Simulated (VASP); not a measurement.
# Cs (Im-3m) in VASP: further runs

Cs is run at these levels: PBE; tasks: single point, relaxation of cell and atoms.

All numbers are computed with VASP 6.6.1; they aren't measurements. Logs are shortened: lines on timing, memory, paths and dates and some standing lists are left out, and cuts for length are marked.

**1. The cell of the first run**

It takes space group Im-3m (No. 229, cubic). The conventional cell has a = 4.953 Å, b = 4.953 Å, c = 4.953 Å, α = 90.00°, β = 90.00°, γ = 90.00°. Within 5.6 Å of Cs (site symmetry m-3m) lie 14 Cs at 4.29 to 4.95 Å.

**2. Single point, PBE**

File INCAR:

```
SYSTEM = Cs
PREC     = Accurate       ! precision mode
ENCUT    = 520            ! plane-wave cutoff, eV
EDIFF    = 1E-7           ! SCF threshold, eV
ISMEAR   = -1             ! smearing method
SIGMA    = 0.08           ! smearing width, eV
LREAL    = .False.        ! projectors in reciprocal space
LASPH    = .True.         ! aspherical terms in the spheres
NELM     = 100            ! most SCF steps
ALGO     = Normal         ! electronic algorithm
ISIF     = 2              ! what is computed and relaxed
LWAVE    = .False.        ! write WAVECAR
LCHARG   = .True.         ! write CHGCAR
GGA      = PE             ! functional
LELF     = .True.         ! ELF
LVHAR    = .True.       
NBANDS   = 10             ! bands
```

File KPOINTS:

```
Automatic mesh
0
Gamma
  11 11 11
  0 0 0
```

File POSCAR:

```
Cs
1.0
   -2.4762804286      2.4762804286      2.4762804286
    2.4762804286     -2.4762804286      2.4762804286
    2.4762804286      2.4762804286     -2.4762804286
Cs
1
Direct
    0.0000000000      0.0000000000      0.0000000000
```

Potentials or basis: VASP PAW PBE potentials, release 64 (Cs_sv).

On the command line:

```
$ cat potpaw_PBE.64/Cs_sv/POTCAR > POTCAR
$ mpirun -np 1 vasp_std > vasp.out
```

OUTCAR:

```text
SYSTEM = Cs
   PREC = Accurate
   ENCUT = 520
   EDIFF = 1E-7
   ISMEAR = -1
   LREAL = .False.
   LASPH = .True.
   NELM = 100
   ISIF = 2
   GGA = PE

 ion  position               nearest neighbor table
   1  0.000  0.000  0.000-

  LATTYP: Found a body centered cubic cell.
 ALAT       =     4.9525608572

  Lattice vectors:

 A1 = (  -2.4762804286,   2.4762804286,   2.4762804286)
 A2 = (   2.4762804286,  -2.4762804286,   2.4762804286)
 A3 = (   2.4762804286,   2.4762804286,  -2.4762804286)

Analysis of symmetry for initial positions (statically):
=====================================================================
 Subroutine PRICEL returns:
 Original cell was already a primitive cell.

 Routine SETGRP: Setting up the symmetry group for a
 body centered cubic supercell.

 Subroutine GETGRP returns: Found 48 space group operations
 (whereof 48 operations were pure point group operations)
 out of a pool of 48 trial point group operations.

The static configuration has the point symmetry O_h .

Analysis of symmetry for dynamics (positions and initial velocities):
=====================================================================
 Subroutine PRICEL returns:
 Original cell was already a primitive cell.

 Routine SETGRP: Setting up the symmetry group for a
 body centered cubic supercell.

 Subroutine GETGRP returns: Found 48 space group operations
 (whereof 48 operations were pure point group operations)
 out of a pool of 48 trial point group operations.

The dynamic configuration has the point symmetry O_h .

 Subroutine INISYM returns: Found 48 space group operations
 (whereof 48 operations are pure point group operations),
 and found     1 'primitive' translations

----------------------------------------------------------------------------------------

                                     Primitive cell

  volume of cell :      60.7379

  direct lattice vectors                    reciprocal lattice vectors
    -2.476280429  2.476280429  2.476280429     0.000000000  0.201915742  0.201915742
     2.476280429 -2.476280429  2.476280429     0.201915742  0.000000000  0.201915742
     2.476280429  2.476280429 -2.476280429     0.201915742  0.201915742  0.000000000

  length of vectors
     4.289043516  4.289043516  4.289043516     0.285551981  0.285551981  0.285551981

  position of ions in fractional coordinates (direct lattice)
     0.000000000  0.000000000  0.000000000

  ion indices of the primitive-cell ions
   primitive index   ion index
                 1           1

----------------------------------------------------------------------------------------

 KPOINTS: Automatic mesh

Automatic generation of k-mesh.
 Grid dimensions read from file:
 generate k-points for:   11   11   11

 Generating k-lattice:

  Cartesian coordinates                     Fractional coordinates (reciprocal lattice)
     0.000000000  0.018355977  0.018355977     0.090909091  0.000000000  0.000000000
     0.018355977  0.000000000  0.018355977     0.000000000  0.090909091  0.000000000
     0.018355977  0.018355977  0.000000000     0.000000000  0.000000000  0.090909091

  Length of vectors
     0.025959271  0.025959271  0.025959271

  Shift w.r.t. Gamma in fractional coordinates (k-lattice)
     0.000000000  0.000000000  0.000000000

 Subroutine IBZKPT returns following result:
 ===========================================

 Found     56 irreducible k-points:

 Following reciprocal coordinates:
            Coordinates               Weight
  0.000000  0.000000  0.000000      1.000000
  0.090909  0.000000  0.000000     12.000000
  0.181818  0.000000  0.000000     12.000000
  0.272727  0.000000  0.000000     12.000000
  0.363636  0.000000  0.000000     12.000000
  0.454545  0.000000  0.000000     12.000000
[... 16 lines left out ...]
  0.272727  0.181818  0.090909     48.000000
  0.363636  0.181818  0.090909     24.000000
 [... further k-points ...]
   k-points           NKPTS =     56   k-points in BZ     NKDIM =     56   number of bands    NBANDS=     10
   number of dos      NEDOS =    301   number of ions     NIONS =      1
   total plane-waves  NPLWV =  32768
   dimension x,y,z NGX =    32 NGY =   32 NGZ =   32
   dimension x,y,z NGXF=    64 NGYF=   64 NGZF=   64
   ions per type =               1
   NGX,Y,Z   is equivalent  to a cutoff of  12.40, 12.40, 12.40 a.u.
   NGXF,Y,Z  is equivalent  to a cutoff of  24.81, 24.81, 24.81 a.u.
 SYSTEM =  Cs
   PREC   = accura    normal or accurate (medium, high low for compatibility)
   ISTART =      0    job   : 0-new  1-cont  2-samecut
   ICHARG =      2    charge: 1-file 2-atom 10-const
   ISPIN  =      1    spin polarized calculation?
   LNONCOLLINEAR =      F non collinear calculations
   LSORBIT =      F    spin-orbit coupling
   LASPH  =      T    aspherical Exc in radial PAW
   ENCUT  =  520.0 eV  38.22 Ry    6.18 a.u.   7.97  7.97  7.97*2*pi/ulx,y,z
   NELM   =    100;   NELMIN=  2; NELMDL= -5     # of ELM steps
   EDIFF  = 0.1E-06   stopping-criterion for ELM
   LREAL  =      F    real-space projection
   EDIFFG = 0.1E-05   stopping-criterion for IOM
   NSW    =      0    number of steps for IOM
   IBRION =     -1    ionic relax: 0-MD 1-quasi-New 2-CG
   NFREE  =      0    steps in history (QN), initial steepest desc. (CG)
   ISIF   =      2    stress and relaxation
   ISYM   =      2    0-nonsym 1-usesym 2-fastsym
   POTIM  = 0.5000    time-step for ionic-motion
   TEBEG  =    0.0;   TEEND  =   0.0 temperature during run
   PSTRESS=    0.0 pullay stress
   NELECT =       9.0000    total number of electrons
   NUPDOWN=      -1.0000    fix difference up-down
   EMIN   =  10.00;   EMAX   =-10.00  energy-range for DOS
   EFERMI =   0.00;   METHOD = LEGACY
   ISMEAR =    -1;   SIGMA  =   0.08  broadening in eV -4-tet -1-fermi 0-gaus
   EFERMI_NEDOS =   21; number of points for ismear=-14 and -15
   IALGO  =     38    algorithm
   IMIX   =      4    mixing-type and parameters
     AMIX     =   0.40;   BMIX     =  1.00
     AMIX_MAG =   1.60;   BMIX_MAG =  1.00
  volume/ion in A,a.u.               =      60.74       409.88
  Fermi-wavevector in a.u.,A,eV,Ry     =   0.866302  1.637073 10.210882  0.750479
  Thomas-Fermi vector in A             =   1.984671
   LORBIT       =      0    0 simple, 1 ext, 2 COOP (PROOUT), +10 PAW based schemes
   GGA     = PE    functional components
   LHFCALC =     F    Hartree Fock is set to
   AEXX    =    0.0000 exact exchange contribution
   IVDW    =     0    specifies the selected vdW correction
   LEPSILON=     F    determine dielectric tensor
   LRPA    =     F    only Hartree local field effects (RPA)
 non-spin polarized calculation
  energy-cutoff  :      520.00
  volume of cell :       60.74
 maximum number of plane-waves:      1654
   NGX = 15   NGY = 15   NGZ = 15

 number of electron       9.0000002 magnetization

 Free energy of the ion-electron system (eV)
  ---------------------------------------------------
  ext. energy  EPLUGINS =         0.00000000
  ---------------------------------------------------
  free energy    TOTEN  =        -0.47156132 eV

  energy without entropy =       -0.43657809  energy(sigma->0) =       -0.45406970

 E-fermi :   2.6464     XC(G=0):  -7.3248

 val. band max:        2.6407592084   @ k =   0.3636   0.0909   0.0909
 cond. band min:       2.6518379833   @ k =   0.2727   0.1818   0.0000
 fundamental gap:      0.0110787749
 Fermi energy:         2.6463619491

 k-point     1 :       0.0000    0.0000    0.0000
  band No.  band energies     occupation
      1     -21.1266      2.00000
      2      -7.5127      2.00000
      3      -7.5127      2.00000
      4      -7.5127      2.00000
      5       0.4776      2.00000
      6       5.4715      0.00000
      7       5.4715      0.00000
      8       5.4715      0.00000
      9       6.9424      0.00000
     10       6.9424      0.00000

 k-point     2 :       0.0909    0.0000    0.0000
  band No.  band energies     occupation
      1     -21.1182      2.00000
      2      -7.6001      2.00000
      3      -7.5365      2.00000
      4      -7.5140      2.00000
      5       0.6709      2.00000
      6       5.2896      0.00000
      7       5.3448      0.00000
      8       5.6604      0.00000
      9       6.6446      0.00000
     10       6.8958      0.00000

 k-point     3 :       0.1818    0.0000    0.0000
  band No.  band energies     occupation
      1     -21.0955      2.00000
      2      -7.8215      2.00000
      3      -7.5992      2.00000
      4      -7.5175      2.00000
      5       1.1789      2.00000
      6       4.8771      0.00000
      7       4.8950      0.00000
      8       6.2148      0.00000
      9       6.5627      0.00000
     10       6.8518      0.00000

 k-point     4 :       0.2727    0.0000    0.0000
  band No.  band energies     occupation
      1     -21.0656      2.00000
      2      -8.0880      2.00000
      3      -7.6788      2.00000
      4      -7.5223      2.00000
      5       1.7864      1.99996
      6       4.4506      0.00000
      7       4.4959      0.00000
      8       6.8314      0.00000
      9       6.9432      0.00000
     10       7.0994      0.00000
[... 222 lines left out ...]
 k-point    22 :       0.1818    0.1818    0.0909
  band No.  band energies     occupation
      1     -21.0355      2.00000
      2      -8.2516      2.00000
      3      -7.7605      2.00000
      4      -7.6470      2.00000
      5       2.7214      0.56240
      6       3.9438      0.00000
      7       4.0901      0.00000
      8       7.1585      0.00000
      9       7.5878      0.00000
     10       8.6528      0.00000

 k-point    23 :       0.2727    0.1818    0.0909
  band No.  band energies     occupation
      1     -21.0191      2.00000
      2      -8.2959      2.00000
      3      -7.8856      2.00000
      4      -7.6729      2.00000
      5       3.0703      0.00994
      6       3.8957      0.00000
      7       4.2240      0.00000
      8       7.3703      0.00000
      9       7.8027      0.00000
     10       8.9840      0.00000

 k-point    24 :       0.3636    0.1818    0.0909
  band No.  band energies     occupation
      1     -21.0130      2.00000
      2      -8.3003      2.00000
      3      -7.9461      2.00000
      4      -7.6806      2.00000
      5       3.1005      0.00683
      6       3.8915      0.00000
      7       4.4735      0.00000
      8       7.3921      0.00000
      9       7.9076      0.00000
     10       8.8632      0.00000

 [... further k-points ...]

------------------------ aborting loop because EDIFF is reached ----------------------------------------

  FORCE on cell =-STRESS in cart. coord.  units (eV):
  Direction    XX          YY          ZZ          XY          YZ          ZX
  --------------------------------------------------------------------------------------
  -------------------------------------------------------------------------------------
  Total        1.2508763      1.2508763      1.2508763      0.0000000     -0.0000000      0.0000000
  in kB       32.9963180     32.9963180     32.9963180      0.0000000     -0.0000000      0.0000000
  external PRESSURE =      32.9963180 kB  Pullay stress =       0.0000000 kB

 VOLUME and BASIS-vectors are now :
 -----------------------------------------------------------------------------
  energy-cutoff  :      520.00
  volume of cell :       60.74
      direct lattice vectors                 reciprocal lattice vectors
    -2.476280429  2.476280429  2.476280429     0.000000000  0.201915742  0.201915742
     2.476280429 -2.476280429  2.476280429     0.201915742  0.000000000  0.201915742
     2.476280429  2.476280429 -2.476280429     0.201915742  0.201915742  0.000000000

 POSITION                                       TOTAL-FORCE (eV/Angst)
 -----------------------------------------------------------------------------------
      0.00000      0.00000      0.00000         0.000000     -0.000000      0.000000
 -----------------------------------------------------------------------------------
    total drift:                               -0.000000      0.000000     -0.000000

  FREE ENERGIE OF THE ION-ELECTRON SYSTEM (eV)
  ---------------------------------------------------
  free  energy   TOTEN  =        -0.4715613219 eV

  energy  without entropy=       -0.4365780869  energy(sigma->0) =       -0.45406970
```

Run time: 7.7 s. Hardware: 1 thread of Intel Xeon 6975P-C (Granite Rapids), shared host; peak memory 0.18 GiB.

What came out:

| Property | Result |
| --- | --- |
| Free energy | -0.4716 eV |
| Pressure | 3.3 GPa |
| Band gap on the k mesh | zero (an odd number of electrons rules out a gap without spin polarisation) |

Caveat: the cell stands under pressure; spin-orbit coupling is left out, which moves the levels of the heavy elements.

**3. Relaxation of cell and atoms, PBE, target pressure 3.3 GPa, at which the enthalpy is minimised**

This run uses another cell than the first one, of 59.67 Å³/atom.

File INCAR:

```
SYSTEM = Cs
  PREC = Accurate
  ENCUT = 600
  EDIFF = 1E-6
  ISMEAR = -1
  SIGMA = 0.08
  LREAL = .False.
  LASPH = .True.
  NELM = 80
  ALGO = Normal
  ISIF = 3
  LWAVE = .False.
  LCHARG = .False.
  GGA = PE
  IBRION = 2
  NSW = 60
  EDIFFG = -0.005
  PSTRESS = 33.0
```

KPOINTS is that of step 2.

File POSCAR:

```
Cs
1.0
   -2.4617248352      2.4617248352      2.4617248352
    2.4617248352     -2.4617248352      2.4617248352
    2.4617248352      2.4617248352     -2.4617248352
Cs
1
Direct
    0.0000000000      0.0000000000      0.0000000000
```

Potentials or basis: VASP PAW PBE potentials, release 64 (Cs_sv).

On the command line:

```
$ cat potpaw_PBE.64/Cs_sv/POTCAR > POTCAR
$ mpirun -np 1 vasp_std > vasp.out
```

It took 18 s on 1 thread of Intel Xeon 6975P-C (Granite Rapids), shared host; peak memory 0.22 GiB.

It converged, with:

```yaml
Free_energy: -0.4718 eV
Relaxed_volume: 60.75 Å³/atom
Relaxed_cell: a = 4.289 Å, b = 4.289 Å, c = 4.289 Å, α = 109.47°, β = 109.47°, γ = 109.47°
Space_group_after_relaxing_to_0.1_Å: Im-3m (No. 229)
Energy_change_on_relaxing_the_run_minimises_the_enthalpy: -22.7 meV/atom
Ionic_steps: 3
Pressure_after_relaxing: 3.3 GPa
Band_gap_on_the_k_mesh: zero (an odd number of electrons rules out a gap without spin polarisation)
```

Step by step:
```
step  energy change (eV)  largest force (eV/Å)  pressure (GPa)  volume (Å³)
   1              0.0000                0.0000            3.45        59.67
   2             -0.0102                0.0000            3.38        60.15
   3             -0.0227                0.0000            3.30        60.75
```

Final structure:
```cif
data_structure
_symmetry_space_group_name_H-M 'P 1'
_symmetry_Int_Tables_number 1
_cell_length_a 4.2894
_cell_length_b 4.2894
_cell_length_c 4.2894
_cell_angle_alpha 109.471
_cell_angle_beta 109.471
_cell_angle_gamma 109.471
_cell_volume 60.75
loop_
_atom_site_label
_atom_site_type_symbol
_atom_site_fract_x
_atom_site_fract_y
_atom_site_fract_z
_atom_site_occupancy
Cs1 Cs 0.00000 0.00000 0.00000 1
```

Levels at points of the mesh, in eV from the Fermi level:
```csv
k point,band 1,band 2,band 3,band 4,band 5,band 6,band 7,band 8
"(0.00, 0.00, 0.00)",-23.77,-10.16,-10.16,-10.16,-2.17,2.82,2.82,2.82
```

Caveat: the cell is relaxed towards a set pressure, so the run minimises the enthalpy, not the energy; spin-orbit coupling is left out, which moves the levels of the heavy elements.

**4. Relaxation of cell and atoms, PBE, target pressure 3.3 GPa, at which the enthalpy is minimised**

File INCAR:

```
SYSTEM = Cs
ALGO = Normal
EDIFF = 1E-6
EDIFFG = -0.005
ENCUT = 600
GGA = PE
IBRION = 2
ISIF = 3
ISMEAR = -1
LASPH = .TRUE.
LCHARG = .FALSE.
LREAL = .FALSE.
LWAVE = .FALSE.
NELM = 100
NSW = 32
PREC = Accurate
PSTRESS = 33.0
SIGMA = 0.08
```

File KPOINTS:

```
k-points
0
G
  11 11 11
  0 0 0
```

File POSCAR:

```
Cs
1.0
   -2.4762804286      2.4762804286      2.4762804286
    2.4762804286     -2.4762804286      2.4762804286
    2.4762804286      2.4762804286     -2.4762804286
Cs
1
Direct
    0.0000000000      0.0000000000      0.0000000000
```

On the command line:

```
$ cat potpaw_PBE.64/Cs_sv/POTCAR > POTCAR
$ mpirun -np 1 vasp_std > vasp.out
```

Run time: 7.8 s. Hardware: 1 thread of Intel Xeon 6975P-C (Granite Rapids), shared host; peak memory 0.21 GiB.

It converged, with:

| Property | Result |
| --- | --- |
| Free energy | -0.4715 eV |
| Pressure after relaxing | 3.3 GPa |
| Band gap on the k mesh | zero (an odd number of electrons rules out a gap without spin polarisation) |

Final structure:
```xyz
1
Lattice="-2.4763 2.4763 2.4763 2.4763 -2.4763 2.4763 2.4763 2.4763 -2.4763" Properties=species:S:1:pos:R:3 pbc="T T T"
Cs    0.0000    0.0000    0.0000
```

Levels at points of the mesh, in eV from the Fermi level:
```csv
k point,band 1,band 2,band 3,band 4,band 5,band 6,band 7,band 8
"(0.00, 0.00, 0.00)",-23.77,-10.16,-10.16,-10.16,-2.17,2.82,2.82,2.82
```

Caveat: the cell is relaxed towards a set pressure, so the run minimises the enthalpy, not the energy; spin-orbit coupling is left out, which moves the levels of the heavy elements.

**5. The runs side by side**

| task | cell | cutoff (eV) | gap on the mesh (eV) | pressure (GPa) |
| --- | --- | --- | --- | --- |
| single point | a = 4.289 Å, angles 109.5°, 1 atom | 520 | none | 3.3 |
| relaxation of cell and atoms | relaxed to 3.3 GPa from a = 4.264 Å, angles 109.5°, 1 atom | 600 | none | 3.3 |
| relaxation of cell and atoms | relaxed to 3.3 GPa from a = 4.289 Å, angles 109.5°, 1 atom | 600 | none | 3.3 |

Alike in all rows: level PBE; potentials or basis VASP PAW PBE potentials, release 64 (Cs_sv); no spin polarisation; k mesh 11 × 11 × 11; smearing fermi-dirac 0.08 eV.

Caveats: spin-orbit coupling is left out, which moves the levels of the heavy elements; the cell is relaxed towards a set pressure, so the run minimises the enthalpy, not the energy (at least some runs); the cell stands under pressure (at least some runs).

Absolute energies hang on the potentials; compare differences alone.
